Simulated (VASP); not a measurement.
# Re (Fm-3m) in VASP: single point with B3LYP+D4

Aim: the single point of Re with B3LYP+D4.

Program: VASP 6.6.1. These are calculated values, not measurements. Logs are shortened: lines on timing, memory, paths and dates and some standing lists are left out, and cuts for length are marked.

### 1 The cell of the first run

Symmetry: Fm-3m, No. 225, cubic system. Conventional cell: a = 3.870 Å, b = 3.870 Å, c = 3.870 Å, α = 90.00°, β = 90.00°, γ = 90.00°. Within 3.6 Å of Re (site symmetry m-3m) lie 12 Re at 2.74 Å.

This isn't the form of Re at room conditions, which is hcp.

### 2 Single point, B3LYP+D4

The input, POSCAR:

```
Re
1.0
    0.0000000000      1.9352312552      1.9352312552
    1.9352312552      0.0000000000      1.9352312552
    1.9352312552      1.9352312552      0.0000000000
Re
1
Direct
    0.0000000000      0.0000000000      0.0000000000
```

The input, INCAR.step1:

```
  PREC = Accurate
  ENCUT = 410
  EDIFF = 1E-5
  ISMEAR = 1
  SIGMA = 0.01
  LREAL = F
  LASPH = T
  NELM = 120
  ALGO = Normal
  ISIF = 2
  LWAVE = T
  LCHARG = F
  NBANDS = 14
  GGA = PE
  GGA_COMPAT = F
```

The input, INCAR.step2:

```
  PREC = Accurate
  ENCUT = 410
  EDIFF = 1E-6
  ISMEAR = 1
  SIGMA = 0.01
  LREAL = F
  LASPH = T
  NELM = 120
  ALGO = Normal
  ISIF = 2
  LWAVE = F
  LCHARG = F
  GGA = B3
  LHFCALC = T
  AEXX = 0.2
  AGGAX = 0.72
  AGGAC = 0.81
  ALDAC = 0.19
  PRECFOCK = Normal
  IVDW = 13
  NBANDS = 14
  ISTART = 1
  GGA_COMPAT = F
```

The input, KPOINTS:

```
Automatic mesh
0
Gamma
  8 8 8
```

Potentials or basis: VASP PAW PBE potentials, release 64 (Re_sv_GW).

On the command line:

```bash
$ cat potpaw_PBE.64/Re_sv_GW/POTCAR > POTCAR
$ cp INCAR.step1 INCAR
$ mpirun -np 1 vasp_std > vasp.out
$ cp INCAR.step2 INCAR
$ mpirun -np 1 vasp_std > vasp.out
```

OUTCAR:

```text
PREC = Accurate
   ENCUT = 410
   EDIFF = 1E-6
   ISMEAR = 1
   LREAL = F
   LASPH = T
   NELM = 120
   ISIF = 2
   GGA = B3
   LHFCALC = T
   AEXX = 0.2
   PRECFOCK = Normal
   IVDW = 13
   ISTART = 1

 ion  position               nearest neighbor table
   1  0.000  0.000  0.000-

  LATTYP: Found a face centered cubic cell.
 ALAT       =     3.8704625104

  Lattice vectors:

 A1 = (   0.0000000000,   1.9352312552,   1.9352312552)
 A2 = (   1.9352312552,   0.0000000000,   1.9352312552)
 A3 = (   1.9352312552,   1.9352312552,   0.0000000000)

Analysis of symmetry for initial positions (statically):
=====================================================================
 Subroutine PRICEL returns:
 Original cell was already a primitive cell.

 Routine SETGRP: Setting up the symmetry group for a
 face centered cubic supercell.

 Subroutine GETGRP returns: Found 48 space group operations
 (whereof 48 operations were pure point group operations)
 out of a pool of 48 trial point group operations.

The static configuration has the point symmetry O_h .

Analysis of symmetry for dynamics (positions and initial velocities):
=====================================================================
 Subroutine PRICEL returns:
 Original cell was already a primitive cell.

 Routine SETGRP: Setting up the symmetry group for a
 face centered cubic supercell.

 Subroutine GETGRP returns: Found 48 space group operations
 (whereof 48 operations were pure point group operations)
 out of a pool of 48 trial point group operations.

The dynamic configuration has the point symmetry O_h .

 Subroutine INISYM returns: Found 48 space group operations
 (whereof 48 operations are pure point group operations),
 and found     1 'primitive' translations

----------------------------------------------------------------------------------------

                                     Primitive cell

  volume of cell :      14.4953

  direct lattice vectors                    reciprocal lattice vectors
     0.000000000  1.935231255  1.935231255    -0.258367055  0.258367055  0.258367055
     1.935231255  0.000000000  1.935231255     0.258367055 -0.258367055  0.258367055
     1.935231255  1.935231255  0.000000000     0.258367055  0.258367055 -0.258367055

  length of vectors
[... 93 lines left out ...]
   EMIN   =  10.00;   EMAX   =-10.00  energy-range for DOS
   EFERMI =   0.00;   METHOD = LEGACY
   ISMEAR =     1;   SIGMA  =   0.01  broadening in eV -4-tet -1-fermi 0-gaus
   EFERMI_NEDOS =   21; number of points for ismear=-14 and -15
   IALGO  =     38    algorithm
   IMIX   =      1    mixing-type and parameters
     AMIX     =   0.40;   BMIX     =  1.00
     AMIX_MAG =   1.60;   BMIX_MAG =  1.00
  volume/ion in A,a.u.               =      14.50        97.82
  Fermi-wavevector in a.u.,A,eV,Ry     =   1.655881  3.129161 37.306372  2.741941
  Thomas-Fermi vector in A             =   2.743901
   LORBIT       =      0    0 simple, 1 ext, 2 COOP (PROOUT), +10 PAW based schemes
   GGA     = B3    functional components
   LHFCALC =     T    Hartree Fock is set to
   PRECFOCK=normal    Normal, Fast or Accurate (Low or Medium for compatibility)
   ENCUT4O =  -1.0   cutoff for four orbital integrals eV
   NKREDX  =     1    reduce k-point grid by
   NKREDY  =     1    reduce k-point grid by
   NKREDZ  =     1    reduce k-point grid by
   AEXX    =    0.2000 exact exchange contribution
   HFSCREEN=    0.0000 screening length (either q_TF or 0.3 A-1)
   HFSCREENC=   0.0000 screening length for correlation (either q_TF or 0.3 A-1)
   ENCUTFOCK=  -1.0 apply spherical cutoff to Coloumb kernel
   IVDW    =    13    specifies the selected vdW correction
   LEPSILON=     F    determine dielectric tensor
   LRPA    =     F    only Hartree local field effects (RPA)
 non-spin polarized calculation
 Methfessel and Paxton  Order N= 1 SIGMA  =   0.01
  energy-cutoff  :      410.00
  volume of cell :       14.50
 maximum number of plane-waves:       290
  NGX = 14; NGY = 14; NGZ = 14

 number of electron      15.0000003 magnetization

 Free energy of the ion-electron system (eV)
  ---------------------------------------------------
  ext. energy  EPLUGINS =         0.00000000
  ---------------------------------------------------
  free energy    TOTEN  =       -14.25831885 eV

  energy without entropy =      -14.25822215  energy(sigma->0) =      -14.25828662

 E-fermi :  13.8672     XC(G=0): -11.3759

 val. band max:       13.8640888382   @ k =   0.5000   0.2500   0.0000
 cond. band min:      14.2553160647   @ k =   0.5000   0.0000   0.0000
 fundamental gap:      0.3912272265
 Fermi energy:        13.8672042680

 k-point     1 :       0.0000    0.0000    0.0000
  band No.  band energies     occupation
      1     -69.7991      2.00000
      2     -29.9565      2.00000
      3     -29.9565      2.00000
      4     -29.9565      2.00000
      5       2.3695      2.00000
      6      11.1186      2.00000
      7      11.1186      2.00000
      8      11.1186      2.00000
      9      15.6980      0.00000
     10      15.6980      0.00000
     11      27.8944      0.00000
     12      33.8350      0.00000
     13      33.8350      0.00000
     14      33.8350      0.00000
[... 377 lines left out ...]
      1     -69.6198      2.00000
      2     -31.2284      2.00000
      3     -30.5455      2.00000
      4     -30.2771      2.00000
      5       7.5197      2.00000
      6       9.1450      2.00000
      7      11.2456      2.00000
      8      12.8775      2.00000
      9      17.8707      0.00000
     10      22.2687      0.00000
     11      23.9301      0.00000
     12      31.1889      0.00000
     13      32.7625      0.00000
     14      35.0194      0.00000

 [... further k-points ...]

------------------------ aborting loop because EDIFF is reached ----------------------------------------

  DFT-D4 for vdW energy calculation

  Edisp (eV):   -1.21166

  FORCE on cell =-STRESS in cart. coord.  units (eV):
  Direction    XX          YY          ZZ          XY          YZ          ZX
  --------------------------------------------------------------------------------------
  -------------------------------------------------------------------------------------
  Total      -0.02607    -0.02607    -0.02607     0.00000     0.00000    -0.00000
  in kB      -2.88140    -2.88140    -2.88140     0.00000     0.00000    -0.00000
  external pressure =       -2.88 kB  Pullay stress =        0.00 kB

 VOLUME and BASIS-vectors are now :
 -----------------------------------------------------------------------------
  energy-cutoff  :      410.00
  volume of cell :       14.50
      direct lattice vectors                 reciprocal lattice vectors
     0.000000000  1.935231255  1.935231255    -0.258367055  0.258367055  0.258367055
     1.935231255  0.000000000  1.935231255     0.258367055 -0.258367055  0.258367055
     1.935231255  1.935231255  0.000000000     0.258367055  0.258367055 -0.258367055

 POSITION                                       TOTAL-FORCE (eV/Angst)
 -----------------------------------------------------------------------------------
      0.00000      0.00000      0.00000         0.000000      0.000000     -0.000000
 -----------------------------------------------------------------------------------
    total drift:                                0.000000      0.000000      0.000000

  FREE ENERGIE OF THE ION-ELECTRON SYSTEM (eV)
  ---------------------------------------------------
  free  energy   TOTEN  =       -15.4699798540 eV

  energy  without entropy=      -15.4698831476  energy(sigma->0) =      -15.46994762
```

It took 21 min on 1 thread of AMD EPYC 9R45 (Zen 5), shared host; peak memory 0.11 GiB.

Results:

```yaml
Free_energy: -15.4700 eV
Pressure: -0.3 GPa
Band_gap_on_the_k_mesh: zero (an odd number of electrons rules out a gap without spin polarisation)
Dispersion_energy_per_atom: -1.212 eV
```

Levels at points of the mesh, in eV from the Fermi level:
```csv
k point,band 6,band 7,band 8,band 9,band 10,band 11
"(0.00, 0.00, 0.00)",-2.75,-2.75,-2.75,1.83,1.83,14.03
"(0.50, 0.00, 0.00)",-2.96,-2.96,0.39,4.56,4.56,11.24
"(0.50, 0.50, 0.00)",-7.29,3.39,4.61,5.33,5.33,13.29
```

Caveat: the dispersion term is far too large for a dense solid, which distorts pressure and volume; the PAW data sets were made with another functional, which shifts forces and pressure a little; spin-orbit coupling is left out, which moves the levels of the heavy elements.

The gap in the log of VASP goes by the Fermi energy; the results here count the filled bands.